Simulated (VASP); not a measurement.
Write the native input for VASP 6.6.1 that does the following.

```
Task                   : single point
Functional             : PBE
Potentials or basis    : VASP PAW PBE potentials, release 64 (Rb_sv, Os)
Cutoff                 : 520 eV
k mesh                 : 4 × 4 × 4
Occupations            : gaussian, width 0.1 eV
Spin                   : no spin polarisation
Dipole correction      : no
Further INCAR settings : ALGO = Normal; EDIFF = 1e-07; NBANDS = 24
```

The structure of RbOs3 lies in POSCAR:

```
RbOs3
1.0
    4.2934570149      0.0000000000      0.0000000000
    0.0000000000      4.2934570149      0.0000000000
    0.0000000000      0.0000000000      4.2934570149
Rb Os
1 3
Direct
    0.0000000000      0.0000000000      0.0000000000
    0.0000000000      0.5000000000      0.5000000000
    0.5000000000      0.0000000000      0.5000000000
    0.5000000000      0.5000000000      0.0000000000
```

The input as run:

INCAR

```
ALGO = Normal
EDIFF = 1E-7
ENCUT = 520
GGA = PE
ISIF = 2
ISMEAR = 0
LASPH = True
LCHARG = False
LREAL = False
LWAVE = False
NBANDS = 24
NELM = 60
PREC = Accurate
SIGMA = 0.1
```

KPOINTS

```
k-points
0
Gamma
  4 4 4
```

Potentials or basis: VASP PAW PBE potentials, release 64 (Rb_sv, Os).

Command:

```bash
$ cat potpaw_PBE.64/Rb_sv/POTCAR potpaw_PBE.64/Os/POTCAR > POTCAR
$ mpirun -np 1 vasp_std > vasp.out
```

It gave:

```
Pressure               : -12.4 GPa
Band gap on the k mesh : zero (an odd number of electrons rules out a gap without spin polarisation)
```

Caveat: the k points lie up to 0.37 Å⁻¹ apart, too coarse for converged energies and pressures of a metal; spin-orbit coupling is left out, which moves the levels of the heavy elements.

It took 10 s on 1 thread of Intel(R) Xeon(R) Platinum 8488C (Sapphire Rapids), with other jobs on the host, peak memory 0.17 GiB.
